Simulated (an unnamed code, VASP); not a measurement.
# Two plane-wave programs on MnS

```xyz
2
Lattice="1.8300 1.0565 2.9709 -1.8300 1.0565 2.9709 0.0000 -2.1131 2.9709" Properties=species:S:1:pos:R:3 pbc="T T T"
Mn    0.0000    0.0000    0.0000
S     0.0000    0.0000    4.4564
```

Alike in both runs: functional LDA; k mesh 9 × 9 × 9; occupations fermi-dirac, width 0.05 eV; collinear spin; Hubbard terms Mn d U = 5.0 eV.

|  | VASP | unnamed code |
| --- | --- | --- |
| version | VASP 6.6.1 | unnamed code |
| potentials or method | VASP PAW LDA potentials, release 64 (Mn_pv, S) | unnamed-code PAW |
| plane-wave cutoff (eV) | 520 | 420 |
| valence electrons in the cell | 19 | 21 |
| task | single point | projected density of states |

```csv
,VASP,unnamed code,unnamed code less VASP
gap on the k mesh at the Fermi level (eV),0.49,1.00,+0.503
least direct gap on the mesh (eV),2.61,2.63,+0.024
pressure (GPa),0.1,1.4,+1.21
"traceless stress, the component that is largest in VASP (GPa)",0.35,0.35,-0.007
net moment per atom (μB),2.50,2.50,0.000
size of the moment on the site where the two differ most (μB),4.58,4.47,-0.103
```

LDA's correlation is that of Perdew and Zunger in VASP and of Perdew and Wang (1992) in the unnamed code. Site moments also hang on the region over which each program counts them. The programs project onto different local orbitals, so the same U acts differently, and such runs can settle in different states. VASP's potentials hold 19 valence electrons a cell and the unnamed code's 21, so a difference there can come from the potentials and not from the codes.

Noted on the unnamed code's run: the magnetic or orbital state may not be the lowest; odd divisions of the mesh miss points on the zone boundary, where band edges often lie, so the gap on the mesh can be too wide.

Run times:

|  | VASP | unnamed code |
| --- | --- | --- |
| wall time | not given | 7.7 s |
| run on | 1 core | 2 threads |
| processor | Intel Xeon 6975P-C (Granite Rapids) | Arm Neoverse V2 |
| launch command | `mpirun -np 1 vasp_std > vasp.out` | `dft run input.yaml --threads 2 --pin off --max-ram 5632MiB --backend cpu --events-out ev --progress --plain --runs-dir out` |

Each run was timed once on a host shared with other jobs, which can slow it. A run may also have computed things that aren't shown. The unnamed code was a development build.
